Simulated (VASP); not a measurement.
A run of VASP 6.6.1 is set up as follows.

The input INCAR:

```
  ALGO = Normal
  EDIFF = 1E-6
  ENCUT = 520
  GGA = PS
  GGA_COMPAT = F
  ISIF = 2
  ISMEAR = -5
  LASPH = T
  LCHARG = T
  LELF = T
  LREAL = F
  LVHAR = T
  LWAVE = F
  NBANDS = 48
  NELECT = 70.0
  NELM = 120
  PREC = Accurate
  SIGMA = 0.05
```

Contents of KPOINTS:

```
Automatic mesh
0
Gamma
  2 2 2
  0.5 0.5 0.5
```

POSCAR

```
Mg4Si4P9
1.0
    5.7329520000     -0.0000350000     -0.0000070000
   -0.0000350000      5.7329520000     -0.0000070000
   -0.0000120000     -0.0000120000     10.0822180000
Mg Si P
4 4 9
Direct
    0.0217210000      0.0002530000      0.9835280000
    0.9908140000      0.4917500000      0.2432150000
    0.4944680000      0.9854540000      0.7541690000
    0.5212020000      0.5033050000      0.4995140000
    0.9977340000      0.0024820000      0.5014070000
    0.4652990000      0.9949240000      0.2633140000
    0.5031240000      0.4812860000      0.0043490000
    0.0098840000      0.4760670000      0.7579110000
    0.2827210000      0.2408410000      0.1283820000
    0.0758950000      0.0953130000      0.6163530000
    0.6984980000      0.7333970000      0.1316890000
    0.7384570000      0.2250720000      0.3722170000
    0.2488560000      0.7898340000      0.3854550000
    0.2391140000      0.6796240000      0.8773170000
    0.8208160000      0.7555090000      0.6299670000
    0.7302810000      0.2758390000      0.8832630000
    0.3204950000      0.3983080000      0.6252310000
```

Potentials or basis: VASP PAW PBE potentials, release 64 (Mg, Si, P).

Run with:

```bash
$ cat potpaw_PBE.64/Mg/POTCAR potpaw_PBE.64/Si/POTCAR potpaw_PBE.64/P/POTCAR > POTCAR
$ mpirun -np 1 vasp_std > vasp.out
```

Problem. Estimate the largest force.

Solution. 78.606 eV/Å.

Forces on the atoms (eV/Å):
```
Mg   -0.635  -0.359   0.723
Mg    0.496   0.325   0.234
Mg   -0.280  -0.025  -0.601
Mg    8.326   5.043  -8.925
Si  -25.571 -29.536 -65.847
Si    2.034   0.495  -1.246
Si   -1.054   1.083   0.950
Si   -0.554  -0.099  -1.612
P    -0.068   0.003  -0.435
P    26.088  30.820  67.442
P    -0.282   1.311  -0.244
P     0.017  -1.909  -0.696
P    -0.672  -1.303  -0.806
P     1.275   1.233   1.790
P    -1.859  -1.898   0.536
P     1.532  -0.379  -0.887
P    -8.791  -4.806   9.625
```

Caveat: the k points lie up to 0.55 Å⁻¹ apart; the cell carries a net charge on a neutralising background, which shifts energy and pressure; atoms lie so close that the PAW spheres overlap strongly, which falsifies energies and pressures; the PAW data sets were made with another functional, which shifts forces and pressure a little.

The PBEsol single point behind this (17 atoms in its input) took 2.5 min (wall time) on one MPI rank of Intel Xeon (Emerald Rapids). The host was shared, so the time is rough.
